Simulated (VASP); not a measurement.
# Ge (Fd-3m) in VASP: notebook, part 2 of 2

VASP 6.6.1. The steps go on from the part before.

## (5) Relaxation of cell and atoms, r2SCAN, target pressure 60 GPa, at which the enthalpy is minimised

POSCAR

```
Ge
1.0
    0.0000000000      2.8300000000      2.8300000000
    2.8300000000      0.0000000000      2.8300000000
    2.8300000000      2.8300000000      0.0000000000
Ge
2
Direct
    0.0000000000      0.0000000000      0.0000000000
    0.2500000000      0.2500000000      0.2500000000
```

INCAR.step1

```
SYSTEM = Ge
  PREC = Accurate
  ENCUT = 600
  ISMEAR = 1
  SIGMA = 0.0337
  LREAL = .False.
  LASPH = .True.
  NELM = 80
  GGA = PE
  ALGO = Normal
  EDIFF = 1E-4
  LWAVE = .True.
  LCHARG = .False.
```

INCAR.step2

```
SYSTEM = Ge
  PREC = Accurate
  ENCUT = 600
  EDIFF = 1E-6
  ISMEAR = 1
  SIGMA = 0.0337
  LREAL = .False.
  LASPH = .True.
  NELM = 80
  ALGO = Normal
  ISIF = 3
  LWAVE = .False.
  LCHARG = .False.
  METAGGA = R2SCAN
  LMIXTAU = .True.
  IBRION = 2
  NSW = 60
  EDIFFG = -0.01
  PSTRESS = 600.0
  ISTART = 1
```

KPOINTS

```
Automatic mesh
0
Gamma
  6 6 6
  0 0 0
```

Potentials or basis: VASP PAW PBE potentials, release 64 (Ge_d).

Run with:

```bash
cat potpaw_PBE.64/Ge_d/POTCAR > POTCAR
cp INCAR.step1 INCAR
mpirun -np 1 vasp_std > vasp.out
cp INCAR.step2 INCAR
mpirun -np 1 vasp_std > vasp.out
```

OUTCAR:

```text
SYSTEM = Ge
   PREC = Accurate
   ENCUT = 600
   EDIFF = 1E-6
   ISMEAR = 1
   LREAL = .False.
   LASPH = .True.
   NELM = 80
   ISIF = 3
   METAGGA = R2SCAN
   IBRION = 2
   NSW = 60
   EDIFFG = -0.01
   PSTRESS = 600.0
   ISTART = 1

 ion  position               nearest neighbor table
   1  0.000  0.000  0.000-   2 2.45   2 2.45   2 2.45   2 2.45
   2  0.250  0.250  0.250-   1 2.45   1 2.45   1 2.45   1 2.45

  LATTYP: Found a face centered cubic cell.
 ALAT       =     5.6600000000

  Lattice vectors:

 A1 = (   0.0000000000,   2.8300000000,   2.8300000000)
 A2 = (   2.8300000000,   0.0000000000,   2.8300000000)
 A3 = (   2.8300000000,   2.8300000000,   0.0000000000)

Analysis of symmetry for initial positions (statically):
=====================================================================
 Subroutine PRICEL returns:
 Original cell was already a primitive cell.

 Routine SETGRP: Setting up the symmetry group for a
 face centered cubic supercell.

 Subroutine GETGRP returns: Found 48 space group operations
 (whereof 24 operations were pure point group operations)
 out of a pool of 48 trial point group operations.

The static configuration has the point symmetry T_d .
 The point group associated with its full space group is O_h .

Analysis of symmetry for dynamics (positions and initial velocities):
=====================================================================
 Subroutine PRICEL returns:
 Original cell was already a primitive cell.

 Routine SETGRP: Setting up the symmetry group for a
 face centered cubic supercell.

 Subroutine GETGRP returns: Found 48 space group operations
 (whereof 24 operations were pure point group operations)
 out of a pool of 48 trial point group operations.

The dynamic configuration has the point symmetry T_d .
 The point group associated with its full space group is O_h .

 Subroutine INISYM returns: Found 48 space group operations
 (whereof 24 operations are pure point group operations),
 and found     1 'primitive' translations

[... 120 lines left out ...]
  volume of cell :       45.33
 maximum number of plane-waves:      1527
   NGX = 15   NGY = 15   NGZ = 15

--------------------------------------- Ionic step        1  -------------------------------------------

 number of electron      28.0000014 magnetization

 Free energy of the ion-electron system (eV)
  ---------------------------------------------------
  ext. energy  EPLUGINS =         0.00000000
  ---------------------------------------------------
  free energy    TOTEN  =       -27.70594047 eV

  energy without entropy =      -27.70596761  energy(sigma->0) =      -27.70594952

------------------------ aborting loop because EDIFF is reached ----------------------------------------

  FORCE on cell =-STRESS in cart. coord.  units (eV):
  Direction    XX          YY          ZZ          XY          YZ          ZX
  --------------------------------------------------------------------------------------
  -------------------------------------------------------------------------------------
  Total        0.1666509      0.1666509      0.1666509      0.0000000      0.0000000      0.0000000
  in kB        5.8901845      5.8901845      5.8901845      0.0000000      0.0000000      0.0000000
  external PRESSURE =    -594.1098155 kB  Pullay stress =     600.0000000 kB
[... 25 lines left out ...]
--------------------------------------- Ionic step        2  -------------------------------------------

 number of electron      28.0000000 magnetization

 E-fermi :  39.6269     XC(G=0): -22.5302

 val. band max:       39.6234586251   @ k =  -0.3333   0.3333   0.0000
 cond. band min:      39.6982816888   @ k =   0.3333   0.3333   0.0000
 fundamental gap:      0.0748230637
 Fermi energy:        39.6269400475

 k-point     1 :       0.0000    0.0000    0.0000
  band No.  band energies     occupation
      1      -2.3878      2.00000
      2      -2.3878      2.00000
      3      -2.0551      2.00000
      4      -2.0551      2.00000
      5      -2.0551      2.00000
      6       1.3697      2.00000
[... 396 lines left out ...]
  energy  without entropy=      -27.2513211274  energy(sigma->0) =      -27.25130304

  enthalpy is  TOTEN    =       -13.1478610261 eV   P V=       14.1034329637

[... ionic steps 4 to 20 ...]

--------------------------------------- Ionic step       21  -------------------------------------------

 number of electron      27.9999993 magnetization

------------------------ aborting loop because EDIFF is reached ----------------------------------------
[... 71 lines left out ...]
--------------------------------------- Ionic step       23  -------------------------------------------

 number of electron      27.9999993 magnetization

 Free energy of the ion-electron system (eV)
  ---------------------------------------------------
  ext. energy  EPLUGINS =         0.00000000
  ---------------------------------------------------
  free energy    TOTEN  =       -25.83671238 eV

  energy without entropy =      -25.83673952  energy(sigma->0) =      -25.83672143

 E-fermi :   9.1098     XC(G=0): -12.8060

 val. band max:        9.0814753331   @ k =   0.0000   0.0000   0.0000
 cond. band min:       9.3135140430   @ k =   0.3333   0.3333   0.0000
 fundamental gap:      0.2320387099
 Fermi energy:         9.1098292606

 k-point     1 :       0.0000    0.0000    0.0000
  band No.  band energies     occupation
      1     -17.4208      2.00000
      2     -17.4208      2.00000
      3     -17.4208      2.00000
      4     -17.3472      2.00000
      5     -17.3472      2.00000
      6     -16.8331      2.00000
[... 358 lines left out ...]
  energy  without entropy=      -25.8367395204  energy(sigma->0) =      -25.83672143

  enthalpy is  TOTEN    =       -13.9421801130 eV   P V=       11.8945322699

 reached required accuracy - stopping structural energy minimisation
```

OUTCAR.step1:

```text
SYSTEM = Ge
   PREC = Accurate
   ENCUT = 600
   ISMEAR = 1
   LREAL = .False.
   LASPH = .True.
[... 548 lines left out ...]
      0.00000      0.00000      0.00000        -0.000000     -0.000000     -0.000000
      1.41500      1.41500      1.41500         0.000000      0.000000      0.000000
 -----------------------------------------------------------------------------------
    total drift:                               -0.000000      0.000000      0.000000

  FREE ENERGIE OF THE ION-ELECTRON SYSTEM (eV)
  ---------------------------------------------------
  free  energy   TOTEN  =        -8.9659873395 eV

  energy  without entropy=       -8.9659052991  energy(sigma->0) =       -8.96595999
```

Run time: 9.2 min. Hardware: 1 thread of Intel Xeon 8481C, shared host; peak memory 0.21 GiB.

What came out:

| Property | Result |
| --- | --- |
| Free energy | -25.8367 eV |
| Relaxed volume | 15.88 Å³/atom |
| Relaxed cell | a = 3.555 Å, b = 3.555 Å, c = 3.555 Å, α = 60.00°, β = 60.00°, γ = 60.00° |
| Space group after relaxing (to 0.1 Å) | Fd-3m (No. 227) |
| Energy change on relaxing (the run minimises the enthalpy) | +934.6 meV/atom |
| Ionic steps | 23 |
| Pressure after relaxing | 59.9 GPa |
| Band gap on the k mesh | 0.23 eV (least direct gap 2.69 eV) |

The path:
```csv
step,energy change (eV),largest force (eV/Å),pressure (GPa),volume (Å³)
1,0.0000,0.0000,0.59,45.33
2,91.3279,0.0000,3015.91,9.53
3,0.4546,0.0000,21.77,37.66
4,0.7818,0.0000,31.49,35.68
5,2.0322,0.0000,63.91,31.34
6,1.8591,0.0000,59.73,31.79
7,1.8592,0.0000,59.68,31.79
8,1.8596,0.0000,59.65,31.79
9,1.8596,0.0000,59.70,31.79
10,1.8596,0.0000,59.69,31.79
11,1.8596,0.0000,59.69,31.79
12,1.8596,0.0000,59.68,31.79
13,1.8596,0.0000,59.68,31.79
14,1.8596,0.0000,59.68,31.79
15,1.8597,0.0000,59.68,31.79
16,1.8598,0.0000,59.68,31.79
17,1.8600,0.0000,59.68,31.79
18,1.8603,0.0000,59.68,31.79
19,1.8611,0.0000,59.67,31.78
20,1.8626,0.0000,59.84,31.78
21,1.8656,0.0000,59.83,31.77
22,1.8716,0.0000,60.11,31.76
23,1.8692,0.0000,59.94,31.76
```

Final structure:
```xyz
2
Lattice="0.0000 2.5136 2.5136 2.5136 0.0000 2.5136 2.5136 2.5136 0.0000" Properties=species:S:1:pos:R:3 pbc="T T T"
Ge    0.0000    0.0000    0.0000
Ge    1.2568    1.2568    1.2568
```

Caveat: the cell is relaxed towards a set pressure, so the run minimises the enthalpy, not the energy; the volume moved by over 15 % at a fixed basis, so the end points are rough; the PAW data sets were made with another functional, which shifts forces and pressure a little.

## (6) Summary

```tsv
cell	smearing	gap on the mesh (eV)	pressure (GPa)
relaxed	methfessel-paxton 0.05 eV	0.33	0.0
relaxed to 20 GPa	methfessel-paxton 0.05 eV	0.61	20.0
relaxed to 40 GPa	methfessel-paxton 0.05 eV	0.41	40.0
relaxed to 60 GPa	methfessel-paxton 0.0337 eV	0.23	59.9
```

Alike in all rows: task relaxation of cell and atoms; level r2SCAN; potentials or basis VASP PAW PBE potentials, release 64 (Ge_d); no spin polarisation; k mesh 6 × 6 × 6; cutoff (eV) 600.

Caveats: the PAW data sets were made with another functional, which shifts forces and pressure a little; the cell is relaxed towards a set pressure, so the run minimises the enthalpy, not the energy (at least some runs); the volume moved by over 15 % at a fixed basis, so the end points are rough (at least some runs).

Total energies depend on the potentials used, so only differences within one code and one set of settings carry meaning.
